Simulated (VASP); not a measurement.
# SbAs in VASP: notebook

SbAs is run at these levels: PBE; tasks: single point.

All numbers are computed with VASP 6.6.1; they aren't measurements. Logs are shortened: lines on timing, memory, paths and dates and some standing lists are left out, and cuts for length are marked.

### Step 1. The cell of the first run

The cell holds a slab with vacuum, 2 atoms: a = 3.908 Å, b = 3.908 Å, c = 16.000 Å, α = 90.00°, β = 90.00°, γ = 90.00°.

### Step 2. Single point, PBE

INCAR

```
ALGO     = Normal         # electronic algorithm
DIPOL    = 0.5 0.5 0.500
EDIFF    = 1E-6           # SCF threshold, eV
ENCUT    = 400            # plane-wave cutoff, eV
GGA      = PE             # functional
GGA_COMPAT= False        
IDIPOL   = 3            
ISIF     = 2              # what is computed and relaxed
ISMEAR   = -1             # smearing method
LASPH    = True           # aspherical terms in the spheres
LCHARG   = False          # write CHGCAR
LDIPOL   = True         
LREAL    = False          # projectors in reciprocal space
LWAVE    = False          # write WAVECAR
NBANDS   = 12             # bands
NELM     = 120            # most SCF steps
NELMDL   = -8           
PREC     = Accurate       # precision mode
SIGMA    = 0.02           # smearing width, eV
```

KPOINTS

```
Automatic mesh
0
Gamma
  9 9 1
  0.5 0.5 0
```

POSCAR

```
SbAs
1.0
    3.9082840806      0.0000000000      0.0000000000
    0.0000000000      3.9082840806      0.0000000000
    0.0000000000      0.0000000000     16.0000000000
As Sb
1 1
Direct
    0.0000000000      0.0000000000      0.5000000000
    0.5000000000      0.5000000000      0.5000000000
```

Potentials or basis: VASP PAW PBE potentials, release 64 (As, Sb).

On the command line:

```
cat potpaw_PBE.64/As/POTCAR potpaw_PBE.64/Sb/POTCAR > POTCAR
mpirun -np 1 vasp_std > vasp.out
```

OUTCAR:

```text
EDIFF = 1E-6
   ENCUT = 400
   GGA = PE
   ISIF = 2
   ISMEAR = -1
   LASPH = True
   LREAL = False
   NELM = 120
   NELMDL = -8
   PREC = Accurate

 ion  position               nearest neighbor table
   1  0.000  0.000  0.500-   2 2.76   2 2.76   2 2.76   2 2.76
   2  0.500  0.500  0.500-   1 2.76   1 2.76   1 2.76   1 2.76

  LATTYP: Found a simple tetragonal cell.
 ALAT       =     3.9082840806
 C/A-ratio  =     4.0938682220

  Lattice vectors:

 A1 = (   3.9082840806,   0.0000000000,   0.0000000000)
 A2 = (   0.0000000000,   3.9082840806,   0.0000000000)
 A3 = (   0.0000000000,   0.0000000000,  16.0000000000)

Analysis of symmetry for initial positions (statically):
=====================================================================
 Subroutine PRICEL returns:
 Original cell was already a primitive cell.

 Routine SETGRP: Setting up the symmetry group for a
 simple tetragonal supercell.

 Subroutine GETGRP returns: Found 16 space group operations
 (whereof 16 operations were pure point group operations)
 out of a pool of 16 trial point group operations.

The static configuration has the point symmetry D_4h.

Analysis of symmetry for dynamics (positions and initial velocities):
=====================================================================
 Subroutine PRICEL returns:
 Original cell was already a primitive cell.

 Routine SETGRP: Setting up the symmetry group for a
 simple tetragonal supercell.

 Subroutine GETGRP returns: Found 16 space group operations
 (whereof 16 operations were pure point group operations)
 out of a pool of 16 trial point group operations.

The dynamic configuration has the point symmetry D_4h.

 Subroutine INISYM returns: Found 16 space group operations
 (whereof 16 operations are pure point group operations),
 and found     1 'primitive' translations

----------------------------------------------------------------------------------------

                                     Primitive cell

  volume of cell :     244.3950

  direct lattice vectors                    reciprocal lattice vectors
     3.908284081  0.000000000  0.000000000     0.255866764  0.000000000  0.000000000
     0.000000000  3.908284081  0.000000000     0.000000000  0.255866764  0.000000000
     0.000000000  0.000000000 16.000000000     0.000000000  0.000000000  0.062500000

  length of vectors
     3.908284081  3.908284081 16.000000000     0.255866764  0.255866764  0.062500000

  position of ions in fractional coordinates (direct lattice)
     0.000000000  0.000000000  0.500000000
     0.500000000  0.500000000  0.500000000

  ion indices of the primitive-cell ions
   primitive index   ion index
                 1           1
                 2           2

----------------------------------------------------------------------------------------

 KPOINTS: Automatic mesh

Automatic generation of k-mesh.
 Grid dimensions read from file:
 generate k-points for:    9    9    1

 Generating k-lattice:

  Cartesian coordinates                     Fractional coordinates (reciprocal lattice)
     0.028429640  0.000000000  0.000000000     0.111111111  0.000000000  0.000000000
     0.000000000  0.028429640  0.000000000     0.000000000  0.111111111  0.000000000
     0.000000000  0.000000000  0.062500000     0.000000000  0.000000000  1.000000000

  Length of vectors
     0.028429640  0.028429640  0.062500000

  Shift w.r.t. Gamma in fractional coordinates (k-lattice)
     0.500000000  0.500000000  0.000000000

 Subroutine IBZKPT returns following result:
 ===========================================

 Found     15 irreducible k-points:

 Following reciprocal coordinates:
            Coordinates               Weight
  0.055556  0.055556  0.000000      4.000000
  0.166667  0.055556  0.000000      8.000000
  0.277778  0.055556  0.000000      8.000000
  0.388889  0.055556  0.000000      8.000000
  0.500000  0.055556  0.000000      4.000000
  0.166667  0.166667  0.000000      4.000000
  0.277778  0.166667  0.000000      8.000000
  0.388889  0.166667  0.000000      8.000000
  0.500000  0.166667  0.000000      4.000000
  0.277778  0.277778  0.000000      4.000000
  0.388889  0.277778  0.000000      8.000000
  0.500000  0.277778  0.000000      4.000000
  0.388889  0.388889  0.000000      4.000000
  0.500000  0.388889  0.000000      4.000000
  0.500000  0.500000  0.000000      1.000000
   k-points           NKPTS =     15   k-points in BZ     NKDIM =     15   number of bands    NBANDS=     12
   number of dos      NEDOS =    301   number of ions     NIONS =      2
   total plane-waves  NPLWV =  84672
   dimension x,y,z NGX =    28 NGY =   28 NGZ =  108
   dimension x,y,z NGXF=    56 NGYF=   56 NGZF=  216
   ions per type =               1   1
   NGX,Y,Z   is equivalent  to a cutoff of  11.91, 11.91, 11.22 a.u.
   NGXF,Y,Z  is equivalent  to a cutoff of  23.82, 23.82, 22.44 a.u.
 SYSTEM =  unknown system
   PREC   = accura    normal or accurate (medium, high low for compatibility)
   ISTART =      0    job   : 0-new  1-cont  2-samecut
   ICHARG =      2    charge: 1-file 2-atom 10-const
   ISPIN  =      1    spin polarized calculation?
   LNONCOLLINEAR =      F non collinear calculations
   LSORBIT =      F    spin-orbit coupling
   LASPH  =      T    aspherical Exc in radial PAW
   ENCUT  =  400.0 eV  29.40 Ry    5.42 a.u.   6.37  6.37 26.09*2*pi/ulx,y,z
   NELM   =    120;   NELMIN=  2; NELMDL= -8     # of ELM steps
   EDIFF  = 0.1E-05   stopping-criterion for ELM
   LREAL  =      F    real-space projection
   EDIFFG = 0.1E-04   stopping-criterion for IOM
   NSW    =      0    number of steps for IOM
   IBRION =     -1    ionic relax: 0-MD 1-quasi-New 2-CG
   NFREE  =      0    steps in history (QN), initial steepest desc. (CG)
   ISIF   =      2    stress and relaxation
   ISYM   =      2    0-nonsym 1-usesym 2-fastsym
   POTIM  = 0.5000    time-step for ionic-motion
   TEBEG  =    0.0;   TEEND  =   0.0 temperature during run
   PSTRESS=    0.0 pullay stress
   NELECT =      10.0000    total number of electrons
   NUPDOWN=      -1.0000    fix difference up-down
   EMIN   =  10.00;   EMAX   =-10.00  energy-range for DOS
   EFERMI =   0.00;   METHOD = LEGACY
   ISMEAR =    -1;   SIGMA  =   0.02  broadening in eV -4-tet -1-fermi 0-gaus
   EFERMI_NEDOS =   21; number of points for ismear=-14 and -15
   IALGO  =     38    algorithm
   IMIX   =      4    mixing-type and parameters
     AMIX     =   0.40;   BMIX     =  1.00
     AMIX_MAG =   1.60;   BMIX_MAG =  1.00
  volume/ion in A,a.u.               =     122.20       824.63
  Fermi-wavevector in a.u.,A,eV,Ry     =   0.564128  1.066047  4.329919  0.318240
  Thomas-Fermi vector in A             =   1.601558
   LORBIT       =      0    0 simple, 1 ext, 2 COOP (PROOUT), +10 PAW based schemes
   GGA     = PE    functional components
   LHFCALC =     F    Hartree Fock is set to
   AEXX    =    0.0000 exact exchange contribution
   IVDW    =     0    specifies the selected vdW correction
   LEPSILON=     F    determine dielectric tensor
   LRPA    =     F    only Hartree local field effects (RPA)
 non-spin polarized calculation
  energy-cutoff  :      400.00
  volume of cell :      244.39
 maximum number of plane-waves:      4468
 NGX is ok and might be reduce to    28
   NGX = 13   NGY = 13   NGZ = 53

 dipolmoment           0.000000      0.000000     -0.000000 electrons x Angstroem

 number of electron      10.0000000 magnetization

 dipolmoment           0.000000      0.000000      0.000000 electrons x Angstroem

 Free energy of the ion-electron system (eV)
  ---------------------------------------------------
  ext. energy  EPLUGINS =         0.00000000
  ---------------------------------------------------
  free energy    TOTEN  =        -7.71872524 eV

  energy without entropy =       -7.71446183  energy(sigma->0) =       -7.71659354

 E-fermi :  -2.3858     XC(G=0):  -2.8191

 val. band max:       -2.4650883785   @ k =   0.5000   0.3889   0.0000
 cond. band min:      -2.3765564524   @ k =   0.3889   0.0556   0.0000
 fundamental gap:      0.0885319261
 Fermi energy:        -2.3858225347

 k-point     1 :       0.0556    0.0556    0.0000
  band No.  band energies     occupation
      1     -15.2101      2.00000
      2      -8.1098      2.00000
      3      -5.6170      2.00000
      4      -5.4229      2.00000
      5      -4.7823      2.00000
      6       0.1576      0.00000
      7       0.9703      0.00000
      8       1.5583      0.00000
      9       2.2129      0.00000
     10       2.6401      0.00000
     11       2.8067      0.00000
     12       3.6749      0.00000

 k-point     2 :       0.1667    0.0556    0.0000
  band No.  band energies     occupation
      1     -14.9854      2.00000
      2      -9.1190      2.00000
      3      -5.3852      2.00000
      4      -5.3764      2.00000
      5      -3.7906      2.00000
      6      -0.3931      0.00000
      7       1.2048      0.00000
      8       1.2660      0.00000
      9       2.3328      0.00000
     10       2.4392      0.00000
     11       2.8836      0.00000
     12       3.2375      0.00000

 k-point     3 :       0.2778    0.0556    0.0000
  band No.  band energies     occupation
      1     -14.5448      2.00000
      2     -10.3971      2.00000
      3      -4.9277      2.00000
      4      -4.9090      2.00000
      5      -2.8053      2.00000
      6      -1.3233      0.00000
      7      -0.3088      0.00000
      8       1.6621      0.00000
      9       1.7706      0.00000
     10       2.9007      0.00000
     11       3.3671      0.00000
     12       4.2382      0.00000
[... 151 lines left out ...]
 k-point    14 :       0.5000    0.3889    0.0000
  band No.  band energies     occupation
      1     -12.6353      2.00000
      2     -11.1316      2.00000
      3      -7.5710      2.00000
      4      -7.4304      2.00000
      5      -2.9198      2.00000
      6      -2.4651      1.96271
      7       2.5890      0.00000
      8       2.6604      0.00000
      9       4.5525      0.00000
     10       4.6338      0.00000
     11       5.2239      0.00000
     12       5.6415      0.00000

 k-point    15 :       0.5000    0.5000    0.0000
  band No.  band energies     occupation
      1     -12.4765      2.00000
      2     -10.8498      2.00000
      3      -7.9632      2.00000
      4      -7.9632      2.00000
      5      -2.8160      2.00000
      6      -2.3116      0.04770
      7       2.2912      0.00000
      8       2.2912      0.00000
      9       5.4544      0.00000
     10       5.5246      0.00000
     11       5.5246      0.00000
     12       5.5633      0.00000

------------------------ aborting loop because EDIFF is reached ----------------------------------------

 vacuum level on the upper side and lower side of the slab       (xc-potential included)        -0.090        -0.090

  FORCE on cell =-STRESS in cart. coord.  units (eV):
  Direction    XX          YY          ZZ          XY          YZ          ZX
  --------------------------------------------------------------------------------------
  -------------------------------------------------------------------------------------
  Total        0.2719405      0.2719405     -0.0055114      0.0000000      0.0000000      0.0000000
  in kB        1.7827571      1.7827571     -0.0361312      0.0000000      0.0000000      0.0000000
  external PRESSURE =       1.1764610 kB  Pullay stress =       0.0000000 kB

 VOLUME and BASIS-vectors are now :
 -----------------------------------------------------------------------------
  energy-cutoff  :      400.00
  volume of cell :      244.39
      direct lattice vectors                 reciprocal lattice vectors
     3.908284081  0.000000000  0.000000000     0.255866764  0.000000000  0.000000000
     0.000000000  3.908284081  0.000000000     0.000000000  0.255866764  0.000000000
     0.000000000  0.000000000 16.000000000     0.000000000  0.000000000  0.062500000

 POSITION                                       TOTAL-FORCE (eV/Angst)
 -----------------------------------------------------------------------------------
      0.00000      0.00000      8.00000         0.000000      0.000000      0.000000
      1.95414      1.95414      8.00000         0.000000      0.000000      0.000000
 -----------------------------------------------------------------------------------
    total drift:                               -0.000000      0.000000      0.000000

  FREE ENERGIE OF THE ION-ELECTRON SYSTEM (eV)
  ---------------------------------------------------
  free  energy   TOTEN  =        -7.7187252442 eV

  energy  without entropy=       -7.7144618302  energy(sigma->0) =       -7.71659354

 vacuum level on the upper side and lower side of the slab         2.233         2.233
```

Run time: 56 s. Hardware: 1 thread of Intel Xeon 8481C, shared host; peak memory 0.28 GiB.

Results:

```
Free energy            : -7.7187 eV
Band gap on the k mesh : zero (bands 5 and 6 overlap by 0.92 eV)
```

Caveat: spin-orbit coupling is left out, which moves the levels of the heavy elements.

### Step 3. Single point, PBE, non-collinear spin, zero start, spin-orbit coupling

INCAR

```
PREC = Accurate
ENCUT = 400
EDIFF = 1E-6
ISMEAR = -1
SIGMA = 0.02
LREAL = F
LASPH = T
NELM = 200
ALGO = Normal
ISIF = 2
LWAVE = F
LCHARG = F
MAGMOM = 0 0 0 0 0 0
LORBIT = 11
LSORBIT = T
GGA_COMPAT = F
LORBMOM = T
LDIPOL = T
IDIPOL = 3
DIPOL = 0.5 0.5 0.500
GGA = PE
NBANDS = 22
NELMDL = -8
```

KPOINTS

```
Automatic mesh
0
Gamma
  9 9 1
```

POSCAR is that of step 2.

Potentials or basis: VASP PAW PBE potentials, release 64 (As, Sb).

On the command line:

```
cat potpaw_PBE.64/As/POTCAR potpaw_PBE.64/Sb/POTCAR > POTCAR
mpirun -np 1 vasp_ncl > vasp.out
```

It took 3.1 min on 1 thread of Intel Xeon 8481C, shared host; peak memory 0.6 GiB.

It converged, with:

- Free energy: -7.8176 eV
- Net moment: 0.00 μB per cell
- Valence electrons inside the program's atomic spheres: As 2.70; Sb 2.35

Moments on the atoms (μB; x, y, z):
```
As  0.00 0.00 0.00
Sb  0.00 0.00 0.00
```

The gap in the log of VASP goes by the Fermi energy; the results here count the filled bands.